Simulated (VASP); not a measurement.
# P (Im-3m) in VASP: further runs

The runs below take P through relaxation of cell and atoms, single point, with revPBE.

Program: VASP 6.6.1. These are calculated values, not measurements. Logs are shortened: lines on timing, memory, paths and dates and some standing lists are left out, and cuts for length are marked.

## Step 1: The cell of the first run

The structure is cubic, space group Im-3m (No. 229). The conventional cell has a = 3.123 Å, b = 3.123 Å, c = 3.123 Å, α = 90.00°, β = 90.00°, γ = 90.00°. Within 3.6 Å of P (site symmetry m-3m) lie 14 P at 2.70 to 3.12 Å.

This isn't the form of P at room conditions, which is orthorhombic.

## Step 2: Relaxation of cell and atoms, revPBE

File INCAR:

```
SYSTEM = P
PREC     = Accurate       ! precision mode
ENCUT    = 500            ! plane-wave cutoff, eV
EDIFF    = 1E-7           ! SCF threshold, eV
ISMEAR   = -1             ! smearing method
SIGMA    = 0.1            ! smearing width, eV
LREAL    = .False.        ! projectors in reciprocal space
LASPH    = .True.         ! aspherical terms in the spheres
NELM     = 120            ! most SCF steps
ALGO     = Normal         ! electronic algorithm
ISIF     = 3              ! what is computed and relaxed
LWAVE    = .False.        ! write WAVECAR
LCHARG   = .False.        ! write CHGCAR
GGA      = RE             ! functional
IBRION   = 2              ! ionic algorithm
NSW      = 80             ! ionic steps
EDIFFG   = -0.01          ! ionic threshold
GGA_COMPAT= .False.      
NELMIN   = 4
```

File KPOINTS:

```
regular mesh
0
Gamma
  14 14 14
  0 0 0
```

File POSCAR:

```
P
1.0
   -1.5612668457      1.5612668457      1.5612668457
    1.5612668457     -1.5612668457      1.5612668457
    1.5612668457      1.5612668457     -1.5612668457
P
1
Direct
    0.0000000000      0.0000000000      0.0000000000
```

Potentials or basis: VASP PAW PBE potentials, release 64 (P).

Run with:

```bash
$ cat potpaw_PBE.64/P/POTCAR > POTCAR
$ mpirun -np 1 vasp_std > vasp.out
```

OUTCAR:

```text
SYSTEM = P
   PREC = Accurate
   ENCUT = 500
   EDIFF = 1E-7
   ISMEAR = -1
   LREAL = .False.
   LASPH = .True.
   NELM = 120
   ISIF = 3
   GGA = RE
   IBRION = 2
   NSW = 80
   EDIFFG = -0.01
   NELMIN = 4

 ion  position               nearest neighbor table
   1  0.000  0.000  0.000-

  LATTYP: Found a body centered cubic cell.
 ALAT       =     3.1225336914

  Lattice vectors:

 A1 = (  -1.5612668457,   1.5612668457,   1.5612668457)
 A2 = (   1.5612668457,  -1.5612668457,   1.5612668457)
 A3 = (   1.5612668457,   1.5612668457,  -1.5612668457)

Analysis of symmetry for initial positions (statically):
=====================================================================
 Subroutine PRICEL returns:
 Original cell was already a primitive cell.

 Routine SETGRP: Setting up the symmetry group for a
 body centered cubic supercell.

 Subroutine GETGRP returns: Found 48 space group operations
 (whereof 48 operations were pure point group operations)
 out of a pool of 48 trial point group operations.

The static configuration has the point symmetry O_h .

Analysis of symmetry for dynamics (positions and initial velocities):
=====================================================================
 Subroutine PRICEL returns:
 Original cell was already a primitive cell.

 Routine SETGRP: Setting up the symmetry group for a
 body centered cubic supercell.

 Subroutine GETGRP returns: Found 48 space group operations
 (whereof 48 operations were pure point group operations)
 out of a pool of 48 trial point group operations.

The dynamic configuration has the point symmetry O_h .

 Subroutine INISYM returns: Found 48 space group operations
 (whereof 48 operations are pure point group operations),
 and found     1 'primitive' translations

----------------------------------------------------------------------------------------

                                     Primitive cell

  volume of cell :      15.2227

  direct lattice vectors                    reciprocal lattice vectors
    -1.561266846  1.561266846  1.561266846     0.000000000  0.320252749  0.320252749
     1.561266846 -1.561266846  1.561266846     0.320252749  0.000000000  0.320252749
     1.561266846  1.561266846 -1.561266846     0.320252749  0.320252749  0.000000000

  length of vectors
     2.704193501  2.704193501  2.704193501     0.452905782  0.452905782  0.452905782

  position of ions in fractional coordinates (direct lattice)
     0.000000000  0.000000000  0.000000000

  ion indices of the primitive-cell ions
   primitive index   ion index
                 1           1

----------------------------------------------------------------------------------------

 KPOINTS: regular mesh

Automatic generation of k-mesh.
 Grid dimensions read from file:
 generate k-points for:   14   14   14

 Generating k-lattice:

  Cartesian coordinates                     Fractional coordinates (reciprocal lattice)
     0.000000000  0.022875196  0.022875196     0.071428571  0.000000000  0.000000000
     0.022875196  0.000000000  0.022875196     0.000000000  0.071428571  0.000000000
     0.022875196  0.022875196  0.000000000     0.000000000  0.000000000  0.071428571

  Length of vectors
     0.032350413  0.032350413  0.032350413

  Shift w.r.t. Gamma in fractional coordinates (k-lattice)
     0.000000000  0.000000000  0.000000000

 Subroutine IBZKPT returns following result:
 ===========================================

 Found    104 irreducible k-points:

 Following reciprocal coordinates:
            Coordinates               Weight
  0.000000  0.000000  0.000000      1.000000
  0.071429  0.000000  0.000000     12.000000
  0.142857  0.000000  0.000000     12.000000
  0.214286  0.000000  0.000000     12.000000
  0.285714  0.000000  0.000000     12.000000
  0.357143  0.000000  0.000000     12.000000
[... 16 lines left out ...]
  0.285714  0.285714  0.000000     24.000000
  0.357143  0.285714  0.000000     24.000000
 [... further k-points ...]
   k-points           NKPTS =    104   k-points in BZ     NKDIM =    104   number of bands    NBANDS=      6
   number of dos      NEDOS =    301   number of ions     NIONS =      1
   total plane-waves  NPLWV =   8000
   dimension x,y,z NGX =    20 NGY =   20 NGZ =   20
   dimension x,y,z NGXF=    40 NGYF=   40 NGZF=   40
   ions per type =               1
   NGX,Y,Z   is equivalent  to a cutoff of  12.30, 12.30, 12.30 a.u.
   NGXF,Y,Z  is equivalent  to a cutoff of  24.59, 24.59, 24.59 a.u.
 SYSTEM =  P
   PREC   = accura    normal or accurate (medium, high low for compatibility)
   ISTART =      0    job   : 0-new  1-cont  2-samecut
   ICHARG =      2    charge: 1-file 2-atom 10-const
   ISPIN  =      1    spin polarized calculation?
   LNONCOLLINEAR =      F non collinear calculations
   LSORBIT =      F    spin-orbit coupling
   LASPH  =      T    aspherical Exc in radial PAW
   ENCUT  =  500.0 eV  36.75 Ry    6.06 a.u.   4.93  4.93  4.93*2*pi/ulx,y,z
   NELM   =    120;   NELMIN=  4; NELMDL= -5     # of ELM steps
   EDIFF  = 0.1E-06   stopping-criterion for ELM
   LREAL  =      F    real-space projection
   EDIFFG = -.1E-01   stopping-criterion for IOM
   NSW    =     80    number of steps for IOM
   IBRION =      2    ionic relax: 0-MD 1-quasi-New 2-CG
   NFREE  =      1    steps in history (QN), initial steepest desc. (CG)
   ISIF   =      3    stress and relaxation
   ISYM   =      2    0-nonsym 1-usesym 2-fastsym
   POTIM  = 0.5000    time-step for ionic-motion
   TEBEG  =    0.0;   TEEND  =   0.0 temperature during run
   PSTRESS=    0.0 pullay stress
   NELECT =       5.0000    total number of electrons
   NUPDOWN=      -1.0000    fix difference up-down
   EMIN   =  10.00;   EMAX   =-10.00  energy-range for DOS
   EFERMI =   0.00;   METHOD = LEGACY
   ISMEAR =    -1;   SIGMA  =   0.10  broadening in eV -4-tet -1-fermi 0-gaus
   EFERMI_NEDOS =   21; number of points for ismear=-14 and -15
   IALGO  =     38    algorithm
   IMIX   =      4    mixing-type and parameters
     AMIX     =   0.40;   BMIX     =  1.00
     AMIX_MAG =   1.60;   BMIX_MAG =  1.00
  volume/ion in A,a.u.               =      15.22       102.73
  Fermi-wavevector in a.u.,A,eV,Ry     =   1.129538  2.134518 17.359091  1.275857
  Thomas-Fermi vector in A             =   2.266232
   LORBIT       =      0    0 simple, 1 ext, 2 COOP (PROOUT), +10 PAW based schemes
   GGA     = RE    functional components
   LHFCALC =     F    Hartree Fock is set to
   AEXX    =    0.0000 exact exchange contribution
   IVDW    =     0    specifies the selected vdW correction
   LEPSILON=     F    determine dielectric tensor
   LRPA    =     F    only Hartree local field effects (RPA)
 conjugate gradient relaxation of ions
 non-spin polarized calculation
  energy-cutoff  :      500.00
  volume of cell :       15.22
 maximum number of plane-waves:       398
   NGX =  9   NGY =  9   NGZ =  9

--------------------------------------- Ionic step        1  -------------------------------------------

 number of electron       4.9999999 magnetization

 Free energy of the ion-electron system (eV)
  ---------------------------------------------------
  ext. energy  EPLUGINS =         0.00000000
  ---------------------------------------------------
  free energy    TOTEN  =        -4.34166758 eV

  energy without entropy =       -4.32489644  energy(sigma->0) =       -4.33328201

------------------------ aborting loop because EDIFF is reached ----------------------------------------

  FORCE on cell =-STRESS in cart. coord.  units (eV):
  Direction    XX          YY          ZZ          XY          YZ          ZX
  --------------------------------------------------------------------------------------
  -------------------------------------------------------------------------------------
  Total       -0.4961219     -0.4961219     -0.4961219      0.0000000     -0.0000000      0.0000000
  in kB      -52.2164818    -52.2164818    -52.2164818      0.0000000     -0.0000000      0.0000000
  external PRESSURE =     -52.2164818 kB  Pullay stress =       0.0000000 kB

 VOLUME and BASIS-vectors are now :
 -----------------------------------------------------------------------------
  energy-cutoff  :      500.00
  volume of cell :       15.22
      direct lattice vectors                 reciprocal lattice vectors
    -1.561266846  1.561266846  1.561266846     0.000000000  0.320252749  0.320252749
     1.561266846 -1.561266846  1.561266846     0.320252749  0.000000000  0.320252749
     1.561266846  1.561266846 -1.561266846     0.320252749  0.320252749  0.000000000

 POSITION                                       TOTAL-FORCE (eV/Angst)
 -----------------------------------------------------------------------------------
      0.00000      0.00000      0.00000        -0.000000     -0.000000      0.000000
 -----------------------------------------------------------------------------------
    total drift:                                0.000000      0.000000     -0.000000

  FREE ENERGIE OF THE ION-ELECTRON SYSTEM (eV)
  ---------------------------------------------------
  free  energy   TOTEN  =        -4.3416675807 eV

  energy  without entropy=       -4.3248964402  energy(sigma->0) =       -4.33328201

--------------------------------------- Ionic step        2  -------------------------------------------

 number of electron       5.0000001 magnetization

 E-fermi :  10.1157     XC(G=0): -11.5890

 val. band max:       10.0333615292   @ k =   0.2143   0.0714   0.0000
 cond. band min:      10.1387632216   @ k =   0.2143   0.1429   0.1429
 fundamental gap:      0.1054016924
 Fermi energy:        10.1156681741

 k-point     1 :       0.0000    0.0000    0.0000
  band No.  band energies     occupation
      1      -6.3803      2.00000
      2      17.3870      0.00000
      3      17.3870      0.00000
      4      17.3870      0.00000
      5      22.0725      0.00000
      6      22.0725      0.00000

 k-point     2 :       0.0714    0.0000    0.0000
  band No.  band energies     occupation
      1      -6.2259      2.00000
      2      16.3723      0.00000
      3      16.8165      0.00000
      4      17.2865      0.00000
      5      21.6374      0.00000
      6      22.2358      0.00000
[... 220 lines left out ...]
 POSITION                                       TOTAL-FORCE (eV/Angst)
 -----------------------------------------------------------------------------------
      0.00000      3.04780      0.00000        -0.000000      0.000000      0.000000
 -----------------------------------------------------------------------------------
    total drift:                               -0.000000     -0.000000      0.000000

  FREE ENERGIE OF THE ION-ELECTRON SYSTEM (eV)
  ---------------------------------------------------
  free  energy   TOTEN  =        -4.3572375032 eV

  energy  without entropy=       -4.3403731453  energy(sigma->0) =       -4.34880532

--------------------------------------- Ionic step        3  -------------------------------------------

 number of electron       5.0000002 magnetization

 Free energy of the ion-electron system (eV)
  ---------------------------------------------------
  ext. energy  EPLUGINS =         0.00000000
  ---------------------------------------------------
  free energy    TOTEN  =        -4.35765908 eV

  energy without entropy =       -4.34078893  energy(sigma->0) =       -4.34922400

 E-fermi :   9.9720     XC(G=0): -11.5451

 val. band max:        9.8780861549   @ k =   0.2143   0.0714   0.0000
 cond. band min:      10.0156186958   @ k =   0.2143   0.1429   0.1429
 fundamental gap:      0.1375325409
 Fermi energy:         9.9720073221

 k-point     1 :       0.0000    0.0000    0.0000
  band No.  band energies     occupation
      1      -6.4196      2.00000
      2      17.1473      0.00000
      3      17.1473      0.00000
      4      17.1473      0.00000
      5      21.9043      0.00000
      6      21.9043      0.00000

 k-point     2 :       0.0714    0.0000    0.0000
  band No.  band energies     occupation
      1      -6.2663      2.00000
      2      16.1498      0.00000
      3      16.5909      0.00000
      4      17.0493      0.00000
      5      21.4733      0.00000
      6      22.0567      0.00000
[... 220 lines left out ...]
 POSITION                                       TOTAL-FORCE (eV/Angst)
 -----------------------------------------------------------------------------------
      0.00000     -0.00000      0.00000        -0.000000      0.000000     -0.000000
 -----------------------------------------------------------------------------------
    total drift:                                0.000000      0.000000     -0.000000

  FREE ENERGIE OF THE ION-ELECTRON SYSTEM (eV)
  ---------------------------------------------------
  free  energy   TOTEN  =        -4.3576590751 eV

  energy  without entropy=       -4.3407889339  energy(sigma->0) =       -4.34922400

 reached required accuracy - stopping structural energy minimisation
```

Wall time 12 s (1 thread of Intel Xeon 8481C, shared host); peak memory 0.12 GiB.

Results:

* Free energy: -4.3577 eV
* Relaxed volume: 14.30 Å³/atom
* Relaxed cell: a = 2.648 Å, b = 2.648 Å, c = 2.648 Å, α = 109.47°, β = 109.47°, γ = 109.47°
* Space group after relaxing (to 0.1 Å): Im-3m (No. 229)
* Energy gained by relaxing: 16.0 meV/atom
* Ionic steps: 3
* Pressure after relaxing: 0.0 GPa
* Band gap on the k mesh: zero (an odd number of electrons rules out a gap without spin polarisation)

The path:
```csv
step,energy change (eV),largest force (eV/Å),pressure (GPa),volume (Å³)
1,0.0000,0.0000,-5.22,15.22
2,-0.0156,0.0000,0.97,14.16
3,-0.0160,0.0000,0.01,14.30
```

Final structure:
```cif
data_structure
_symmetry_space_group_name_H-M 'P 1'
_symmetry_Int_Tables_number 1
_cell_length_a 2.6481
_cell_length_b 2.6481
_cell_length_c 2.6481
_cell_angle_alpha 109.471
_cell_angle_beta 109.471
_cell_angle_gamma 109.471
_cell_volume 14.30
loop_
_atom_site_label
_atom_site_type_symbol
_atom_site_fract_x
_atom_site_fract_y
_atom_site_fract_z
_atom_site_occupancy
P1 P 0.00000 0.00000 0.00000 1
```

Levels at points of the mesh, in eV from the Fermi level:
```
           k point  band 1  band 2  band 3  band 4  band 5  band 6
(0.00, 0.00, 0.00)  -16.39    7.18    7.18    7.18   11.93   11.93
(0.50, 0.00, 0.00)   -9.95   -7.83    2.46    5.28    7.33    8.21
(0.50, 0.50, 0.50)   -4.18   -2.59   -2.59   -2.59    2.41    2.41
```

Caveat: the PAW data sets were made with another functional, which shifts forces and pressure a little; an odd number of electrons without spin polarisation forces a metal; a magnetic or distorted state may lie lower.

## Step 3: Single point, revPBE

This run uses another cell than the first one, of 14.37 Å³/atom.

File INCAR:

```
SYSTEM = P
PREC     = Accurate       ! precision mode
ENCUT    = 500            ! plane-wave cutoff, eV
EDIFF    = 1E-6           ! SCF threshold, eV
ISMEAR   = -1             ! smearing method
SIGMA    = 0.1            ! smearing width, eV
LREAL    = .False.        ! projectors in reciprocal space
LASPH    = .True.         ! aspherical terms in the spheres
NELM     = 120            ! most SCF steps
ALGO     = Normal         ! electronic algorithm
ISIF     = 2              ! what is computed and relaxed
LWAVE    = .False.        ! write WAVECAR
LCHARG   = .True.         ! write CHGCAR
GGA      = RE             ! functional
LELF     = .True.         ! ELF
LVHAR    = .True.       
NBANDS   = 8              ! bands
GGA_COMPAT= .False.
```

File KPOINTS:

```
Automatic mesh
0
Gamma
  14 14 14
  0 0 0
```

File POSCAR:

```
P
1.0
   -1.5314804126      1.5314804126      1.5314804126
    1.5314804126     -1.5314804126      1.5314804126
    1.5314804126      1.5314804126     -1.5314804126
P
1
Direct
    0.0000000000      0.0000000000      0.0000000000
```

Potentials or basis: VASP PAW PBE potentials, release 64 (P).

Run with:

```bash
$ cat potpaw_PBE.64/P/POTCAR > POTCAR
$ mpirun -np 1 vasp_std > vasp.out
```

Wall time 6.9 s (1 thread of Intel Xeon (Emerald Rapids), shared host); peak memory 0.12 GiB.

Results (log left out):

* Free energy: -4.3573 eV
* Pressure: -0.5 GPa
* Band gap on the k mesh: zero (an odd number of electrons rules out a gap without spin polarisation)

Levels at points of the mesh, in eV from the Fermi level:
```csv
k point,band 1,band 2,band 3,band 4,band 5,band 6,band 7,band 8
"(0.00, 0.00, 0.00)",-16.34,7.13,7.13,7.13,11.92,11.92,11.92,15.87
"(0.50, 0.00, 0.00)",-9.94,-7.79,2.44,5.26,7.34,8.19,19.28,19.31
"(0.50, 0.50, 0.50)",-4.22,-2.58,-2.58,-2.58,2.44,2.44,23.40,23.40
```

Caveat: the PAW data sets were made with another functional, which shifts forces and pressure a little; an odd number of electrons without spin polarisation forces a metal; a magnetic or distorted state may lie lower.

The gap in the log of VASP goes by the Fermi energy; the results here count the filled bands.